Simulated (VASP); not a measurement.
C: single point with PBE+D3(BJ)

Crystal: C.

```
C
1.0
     1.23248    0.71157    3.36094
    -1.23248    0.71157    3.36094
     0.00000   -1.42315    3.36094
C
2
Direct
  0.16771 0.16771 0.13609
  0.83229 0.83229 0.86391
```

This cell differs from its parent crystal: atoms displaced along several vibrational modes.

```json
{"Program": "VASP 6.6.1", "Task": "single point", "Functional": "PBE", "Dispersion": "D3(BJ)", "Potentials or basis": "VASP PAW PBE potentials, release 64 (C)", "Cutoff": "520 eV", "k mesh": "15 × 15 × 15", "Occupations": "gaussian, width 0.05 eV", "Spin": "no spin polarisation"}
```

The pressure is 1.4 GPa. The largest force is 5.001 eV/Å. The dispersion energy per atom is -0.156 eV.

Forces on the atoms (eV/Å):
```
C    0.000 -4.008  2.992
C    0.000  4.008 -2.992
```

Stress tensor (GPa, compression positive):
```
12.06  0.00  0.00
 0.00 -1.92  6.88
 0.00  6.88 -6.05
```

Run time: 4 min on 1 thread of Intel(R) Xeon(R) Platinum 8259CL CPU @ 2.50GHz (Skylake/Cascade Lake) (shared host), peak memory 0.27 GiB.

Caveat: the cell differs from its parent crystal (atoms displaced along several vibrational modes); the stress differs along the axes, from -6 to 12 GPa; forces of over 1 eV/Å act on the atoms, so gaps and moduli don't describe the material at rest.
